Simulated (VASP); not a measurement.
Input of a VASP 6.6.1 run:

INCAR

```
  PREC = Accurate
  ENCUT = 840
  EDIFF = 1E-6
  ISMEAR = 0
  SIGMA = 0.1
  LREAL = F
  LASPH = T
  NELM = 120
  ALGO = Normal
  ISIF = 2
  LWAVE = F
  LCHARG = F
  GGA = PE
  NBANDS = 43
  GGA_COMPAT = F
```

The input KPOINTS:

```
Automatic mesh
0
Gamma
  6 6 6
```

POSCAR

```
MgCd2SO2
1.0
   -2.1291549726      2.1291549726      5.4631669211
    2.1291549726     -2.1291549726      5.4631669211
    2.1291549726      2.1291549726     -5.4631669211
Mg Cd S O
1 2 1 2
Direct
    0.5000000000      0.5000000000      0.0000000000
    0.7500000000      0.2500000000      0.5000000000
    0.2500000000      0.7500000000      0.5000000000
    0.0000000000      0.0000000000      0.0000000000
    0.3217536966      0.3217536966      0.0000000000
    0.6782463034      0.6782463034      0.0000000000
```

Potentials or basis: VASP PAW PBE potentials, release 64 (Mg_sv, Cd_sv_GW, S, O).

Run with:

```bash
$ cat potpaw_PBE.64/Mg_sv/POTCAR potpaw_PBE.64/Cd_sv_GW/POTCAR potpaw_PBE.64/S/POTCAR potpaw_PBE.64/O/POTCAR > POTCAR
$ mpirun -np 1 vasp_std > vasp.out
```

Problem. What does it give for the band gap on the k mesh?

Solution. 0.20 eV (least direct gap 0.40 eV).

Problem. What does it give for the pressure?

Solution. 0.1 GPa.

Forces on the atoms (eV/Å):
```
Mg   0.000  0.000  0.000
Cd   0.000  0.000  0.000
Cd   0.000  0.000  0.000
S    0.000  0.000  0.000
O    0.000  0.000 -0.017
O    0.000  0.000  0.017
```

Caveat: semilocal functionals underestimate gaps, and a narrow one can read as zero. A k mesh can miss the band edges.

The PBE single point behind this (6 atoms in its input) needed 4.8 min of wall time on one MPI rank of AMD EPYC 9R45 (Zen 5). The host was shared with other jobs, which can slow a run.
